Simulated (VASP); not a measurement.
# Ti11B24 (a cell with a defect) in VASP: single point with PBE

Aim: the single point of Ti11B24 (a cell with a defect) with PBE.

Everything below comes from runs of VASP 6.6.1. Logs are shortened: lines on timing, memory, paths and dates and some standing lists are left out, and cuts for length are marked.

**1. The cell of the first run**

The cell holds a defect, 35 atoms: a = 6.064 Å, b = 9.095 Å, c = 6.448 Å, α = 90.00°, β = 90.00°, γ = 120.00°.

**2. Single point, PBE**

File INCAR:

```
SYSTEM = Ti11B24
PREC = Accurate
ENCUT = 420
EDIFF = 1E-6
ISMEAR = 1
SIGMA = 0.1
LREAL = Auto
LASPH = .TRUE.
NELM = 120
ALGO = Normal
ISIF = 2
LWAVE = .FALSE.
LCHARG = .TRUE.
GGA = PE
LELF = .TRUE.
LVHAR = .TRUE.
NBANDS = 125
GGA_COMPAT = .FALSE.
```

File KPOINTS:

```
Automatic mesh
0
G
  1 1 1
  0 0 0
```

File POSCAR:

```
Ti11B24
1.0
    6.0635047200      0.0000000600      0.0000000000
   -4.5476286100      7.8767236400      0.0000000000
    0.0000000000      0.0000000000      6.4483601600
Ti B
11 24
Direct
   -0.0094160250     -0.0028109402      0.0006669913
   -0.0108885095     -0.0057692768      0.5025938253
    0.0083002655      0.3340887810     -0.0020082625
    0.0091723743      0.3366254957      0.5040492341
   -0.0011277765      0.6646960385     -0.0027290659
   -0.0015732036      0.6646380195      0.4993596698
    0.4886773230     -0.0062972921     -0.0072796802
    0.4876980970     -0.0069153155      0.5100465728
    0.5104429618      0.3388126957     -0.0052763802
    0.5114360796      0.3393285193      0.5065956179
    0.4972563025      0.6648909127      0.3864531351
    0.1587781029      0.2140528305      0.2533090521
    0.3359282084      0.1175630912      0.2554903819
    0.1625906323      0.2162764708      0.7536536235
    0.3388791567      0.1177610161      0.7529807392
    0.1430135575      0.5368319602      0.2483747744
    0.3213989601      0.4313580285      0.2478949625
    0.1638683764      0.5504980482      0.7545504406
    0.3407544173      0.4534015846      0.7544711957
    0.1686305100      0.8938168091      0.2526716808
    0.3332052605      0.7961630072      0.2489795793
    0.1641269228      0.8876495241      0.7525583062
    0.3310078532      0.7836274652      0.7519350470
    0.6604292771      0.2142732229      0.2557448652
    0.8392748908      0.1189352315      0.2534500182
    0.6613629921      0.2169503512      0.7534738878
    0.8350114633      0.1154247618      0.7539495126
    0.6736150398      0.5434942440      0.2489499594
    0.8285606072      0.4386792159      0.2526456277
    0.6682841244      0.5480570548      0.7524232331
    0.8373402519      0.4462898675      0.7530526955
    0.6768156759      0.9007024092      0.2476390835
    0.8523283517      0.7912666781      0.2481989157
    0.6586847406      0.8800562616      0.7542423003
    0.8382425859      0.7852338399      0.7540228646
```

Potentials or basis: VASP PAW PBE potentials, release 64 (Ti_sv, B).

On the command line:

```sh
> cat potpaw_PBE.64/Ti_sv/POTCAR potpaw_PBE.64/B/POTCAR > POTCAR
> mpirun -np 1 vasp_gam > vasp.out
```

OUTCAR:

```text
SYSTEM = Ti11B24
   PREC = Accurate
   ENCUT = 420
   EDIFF = 1E-6
   ISMEAR = 1
   LREAL = Auto
   LASPH = .TRUE.
   NELM = 120
   ISIF = 2
   GGA = PE

 ion  position               nearest neighbor table
   1  0.991  0.997  0.001-  33 2.28  32 2.29  35 2.31  14 2.35  34 2.36  12 2.36  27 2.36  20 2.39
                            22 2.39  25 2.40  15 2.43  13 2.45
   2  0.989  0.994  0.503-  33 2.29  35 2.31  32 2.32  12 2.36  20 2.37  34 2.38  14 2.38  22 2.39
                            25 2.39  27 2.40  13 2.42  15 2.45
   3  0.008  0.334  0.998-  16 2.27  17 2.30  18 2.32  27 2.33  14 2.35  19 2.35  25 2.36  31 2.38
                            12 2.39  26 2.41  29 2.41  24 2.47
   4  0.009  0.337  0.504-  16 2.28  17 2.33  18 2.33  25 2.36  27 2.37  19 2.38  14 2.38  12 2.39
                            31 2.39  29 2.39  24 2.43  26 2.43
   5  0.999  0.665  0.997-  31 2.33  30 2.35  23 2.36  28 2.36  18 2.36  22 2.36  35 2.38  21 2.40
                            16 2.40  33 2.40  29 2.43  20 2.44
   6  0.998  0.665  0.499-  28 2.35  31 2.37  30 2.38  29 2.39  23 2.39  21 2.39  22 2.40  33 2.40
                            16 2.40  20 2.41  18 2.42  35 2.43
   7  0.489  0.994  0.993-  23 2.27  21 2.27  22 2.30  26 2.34  15 2.35  34 2.36  20 2.37  27 2.38
                            32 2.38  24 2.43  13 2.46  25 2.49
   8  0.488  0.993  0.510-  23 2.27  21 2.29  22 2.31  20 2.36  26 2.36  15 2.36  34 2.38  24 2.39
                            27 2.41  32 2.42  13 2.42  25 2.48
   9  0.510  0.339  0.995-  30 2.27  28 2.30  31 2.32  15 2.34  26 2.35  29 2.36  19 2.37  17 2.38
                            14 2.40  13 2.42  24 2.44  12 2.49
  10  0.511  0.339  0.507-  30 2.28  28 2.31  31 2.34  29 2.34  15 2.36  26 2.37  13 2.38  24 2.40
                            17 2.40  19 2.40  14 2.43  12 2.47
  11  0.497  0.665  0.386-  17 2.04  32 2.06  16 2.06  33 2.07  28 2.08  21 2.09
  12  0.159  0.214  0.253-  25 1.68  13 1.69  17 1.71   1 2.36   2 2.36   4 2.39   3 2.39  10 2.47
                             9 2.49
  13  0.336  0.118  0.255-  12 1.69  24 1.71  20 1.76  10 2.38   2 2.42   8 2.42   9 2.42   1 2.45
                             7 2.46
  14  0.163  0.216  0.754-  15 1.70  27 1.72  19 1.87   3 2.35   1 2.35   4 2.38   2 2.38   9 2.40
                            10 2.43
  15  0.339  0.118  0.753-  26 1.70  14 1.70  22 1.81   9 2.34   7 2.35  10 2.36   8 2.36   1 2.43
                             2 2.45
  16  0.143  0.537  0.248-  29 1.65  17 1.77  21 2.04  11 2.06   3 2.27   4 2.28   5 2.40   6 2.40
[... 31 lines left out ...]
  34  0.659  0.880  0.754-  35 1.69  23 1.72  27 1.85   7 2.36   1 2.36   2 2.38   8 2.38
  35  0.838  0.785  0.754-  34 1.69  22 1.71  30 1.87   1 2.31   2 2.31   5 2.38   6 2.43

  LATTYP: Found a simple monoclinic cell.
 ALAT       =     6.0635047200
 B/A-ratio  =     1.0634707909
 C/A-ratio  =     1.3228756557
 COS(beta)  =    -0.1889822375

  Lattice vectors:

 A1 = (   6.0635047200,   0.0000000600,   0.0000000000)
 A2 = (   0.0000000000,   0.0000000000,   6.4483601600)
 A3 = (  -1.5158761100,  -7.8767237000,   0.0000000000)

Analysis of symmetry for initial positions (statically):
=====================================================================
[... 184 lines left out ...]
   IMIX   =      4    mixing-type and parameters
     AMIX     =   0.40;   BMIX     =  1.00
     AMIX_MAG =   1.60;   BMIX_MAG =  1.00
  volume/ion in A,a.u.               =       8.80        59.38
  Fermi-wavevector in a.u.,A,eV,Ry     =   1.427070  2.696772 27.708665  2.036529
  Thomas-Fermi vector in A             =   2.547279
   LORBIT       =      0    0 simple, 1 ext, 2 COOP (PROOUT), +10 PAW based schemes
   GGA     = PE    functional components
   LHFCALC =     F    Hartree Fock is set to
   AEXX    =    0.0000 exact exchange contribution
   IVDW    =     0    specifies the selected vdW correction
   LEPSILON=     F    determine dielectric tensor
   LRPA    =     F    only Hartree local field effects (RPA)
 non-spin polarized calculation
 Methfessel and Paxton  Order N= 1 SIGMA  =   0.10
  energy-cutoff  :      420.00
  volume of cell :      307.98
 maximum number of plane-waves:      3009
 NGX is ok and might be reduce to    42
   NGX = 21   NGY = 31   NGZ = 21

 number of electron     203.9999988 magnetization

 Free energy of the ion-electron system (eV)
  ---------------------------------------------------
  ext. energy  EPLUGINS =         0.00000000
  ---------------------------------------------------
  free energy    TOTEN  =      -272.32623460 eV

  energy without entropy =     -272.33876177  energy(sigma->0) =     -272.33041032

 E-fermi :   9.0301     XC(G=0): -12.4448

 val. band max:        8.9539132718   @ k =   0.0000   0.0000   0.0000
 cond. band min:       9.2663022461   @ k =   0.0000   0.0000   0.0000
 fundamental gap:      0.3123889742
 Fermi energy:         9.0300609619

 k-point     1 :       0.0000    0.0000    0.0000
  band No.  band energies     occupation
      1     -47.8371      2.00000
      2     -47.7045      2.00000
      3     -47.6866      2.00000
      4     -47.6795      2.00000
      5     -47.6350      2.00000
      6     -47.6346      2.00000
[... 106 lines left out ...]
    113      10.9148     -0.00000
    114      11.0056     -0.00000
 [bands above 114 left out]

------------------------ aborting loop because EDIFF is reached ----------------------------------------

  FORCE on cell =-STRESS in cart. coord.  units (eV):
  Direction    XX          YY          ZZ          XY          YZ          ZX
  --------------------------------------------------------------------------------------
  -------------------------------------------------------------------------------------
  Total       15.8403958      1.0062125     13.8800366     -1.3799645      0.3318123     -0.3334906
  in kB       82.4058407      5.2345781     72.2075446     -7.1789328      1.7261733     -1.7349047
  external PRESSURE =      53.2826545 kB  Pullay stress =       0.0000000 kB

 VOLUME and BASIS-vectors are now :
 -----------------------------------------------------------------------------
  energy-cutoff  :      420.00
  volume of cell :      307.98
      direct lattice vectors                 reciprocal lattice vectors
     6.063504720  0.000000060  0.000000000     0.164921121  0.095217255  0.000000000
    -4.547628610  7.876723640  0.000000000    -0.000000001  0.126956339  0.000000000
     0.000000000  0.000000000  6.448360160     0.000000000  0.000000000  0.155078187

 POSITION                                       TOTAL-FORCE (eV/Angst)
 -----------------------------------------------------------------------------------
      1.47157      7.85458      0.00430         0.056741      0.220511     -0.089325
      1.47609      7.83128      3.24091         0.097354      0.102109     -0.258105
     -1.46898      2.63152      6.43541        -0.045867     -0.245795     -0.042200
     -1.47523      2.65151      3.25029        -0.095965     -0.140898     -0.328106
      3.03388      5.23563      6.43076         0.017633      0.024654     -0.177151
      3.03144      5.23517      3.22005         0.005382      0.018857     -0.409724
[... 27 lines left out ...]
     -0.00823      6.93196      4.86363        -0.015961     -0.372000     -0.054836
      1.51174      6.18507      4.86221         0.061020      0.177316     -0.063220
 -----------------------------------------------------------------------------------
    total drift:                                0.000953      0.005975     -0.001173

  FREE ENERGIE OF THE ION-ELECTRON SYSTEM (eV)
  ---------------------------------------------------
  free  energy   TOTEN  =      -272.3262346015 eV

  energy  without entropy=     -272.3387617711  energy(sigma->0) =     -272.33041032
```

OSZICAR:

```text
N       E                     dE             d eps       ncg     rms          rms(c)
DAV:   1     0.314829806276E+04    0.31483E+04   -0.94463E+04   250   0.173E+03
DAV:   2     0.336905386439E+03   -0.28114E+04   -0.27189E+04   250   0.570E+02
DAV:   3    -0.257398377750E+03   -0.59430E+03   -0.56333E+03   346   0.220E+02
[... 26 lines left out ...]
DAV:  30    -0.272326307521E+03    0.13621E-04   -0.30930E-06   244   0.631E-03    0.546E-02
DAV:  31    -0.272326260007E+03    0.47515E-04   -0.43399E-05   300   0.299E-02    0.343E-02
DAV:  32    -0.272326238536E+03    0.21471E-04   -0.39764E-05   332   0.248E-02    0.174E-02
DAV:  33    -0.272326235026E+03    0.35100E-05   -0.88865E-06   308   0.975E-03    0.113E-02
DAV:  34    -0.272326234602E+03    0.42420E-06   -0.52793E-07   156   0.296E-03
   1 F= -.27232623E+03 E0= -.27233041E+03  d E =0.125272E-01
```

stdout:

```text
POSCAR found type information on POSCAR TiB
 POSCAR found :  2 types and      35 ions
 scaLAPACK will be used
 LDA part: xc-table for (Slater+PW92), standard interpolation
 POSCAR, INCAR and KPOINTS ok, starting setup
 FFT: planning ... GRIDC
 FFT: planning ... GRID_SOFT
 FFT: planning ... GRID
 WAVECAR not read
 entering main loop
```

It took 4.1 min on 1 thread of Intel Xeon (Emerald Rapids), shared host; peak memory 0.33 GiB.

What came out:

```
Free energy   : -272.3262 eV
Pressure      : 5.3 GPa
Largest force : 5.445 eV/Å
```

Forces on the atoms (eV/Å):
```
Ti   0.057  0.221 -0.089
Ti   0.097  0.102 -0.258
Ti  -0.046 -0.246 -0.042
Ti  -0.096 -0.141 -0.328
Ti   0.018  0.025 -0.177
Ti   0.005  0.019 -0.410
Ti  -0.050  0.106 -0.146
Ti  -0.070  0.071 -0.225
Ti   0.074 -0.230 -0.231
Ti   0.091 -0.193 -0.166
Ti   0.030  0.011  5.445
B   -0.049  0.135 -0.098
B   -0.062  0.102 -0.004
B    0.047 -0.185 -0.083
B    0.073  0.213 -0.101
B    0.459  0.400 -0.300
B    0.149  0.693 -0.326
B   -0.059 -0.186 -0.052
B    0.031  0.400 -0.055
B    0.008 -0.352 -0.114
B    0.391 -0.258 -0.279
B   -0.017 -0.103 -0.132
B   -0.126  0.213 -0.151
B    0.088 -0.054  0.000
B    0.075 -0.102 -0.092
B   -0.058 -0.210 -0.089
B   -0.047  0.259 -0.072
B   -0.561 -0.036 -0.290
B    0.003  0.381 -0.120
B    0.076 -0.174 -0.142
B   -0.012  0.135 -0.121
B   -0.018 -0.637 -0.329
B   -0.548 -0.185 -0.305
B   -0.016 -0.372 -0.055
B    0.061  0.177 -0.063
```

Stress tensor (GPa, compression positive):
```
 8.24 -0.72 -0.17
-0.72  0.52  0.17
-0.17  0.17  7.22
```

Caveat: the k points lie up to 1.06 Å⁻¹ apart, too coarse for converged energies, forces and pressures.
